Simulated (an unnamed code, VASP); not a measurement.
# Cs2Be: VASP beside the unnamed code

```
Cs Be
1.0
     0.00000    4.45256    4.45256
     4.45256    0.00000    4.45256
     4.45256    4.45256    0.00000
Cs Be
2 1
Direct
  0.25000 0.25000 0.25000
  0.75000 0.75000 0.75000
  0.00000 0.00000 0.00000
```

Alike in both runs: functional PBE; k mesh 4 × 4 × 4; occupations gaussian, width 0.1 eV; no spin polarisation.

The unnamed code relaxed the structure, and its values are those at the end. VASP's run is a single point on that final structure, the one shown.

|  | VASP | unnamed code |
| --- | --- | --- |
| version | VASP 6.6.1 | unnamed code |
| potentials or method | VASP PAW PBE potentials, release 64 (Cs_sv, Be) | scalar-relativistic, plane waves, PAW |
| plane-wave cutoff (eV) | 520 | 420 |
| valence electrons in the cell | 20 | 20 |

```tsv
	VASP	unnamed code	unnamed code less VASP
gap on the k mesh at the Fermi level (eV)	none	none	-
pressure (GPa)	0.3	0.3	0.00
```

A gap of «none» marks a metal or a gap that the smearing closes. With one functional, cell and mesh, what is left measures potentials, basis and numerics.

Neither program's run includes spin-orbit coupling.

Run times:

- unnamed code: 4.5 s of wall time on 1 thread of an Intel Xeon 6975P-C (Granite Rapids), started by `dft run input.yaml --threads 1 --pin off --max-ram 2560MiB --backend cpu --events-out ev --progress --plain --runs-dir out`.

Each time is that of a single run on a host shared with other jobs, which can slow it. The unnamed code's time covers its whole relaxation, of 7 steps. The unnamed code was a development build. These times show the scale of the cost.
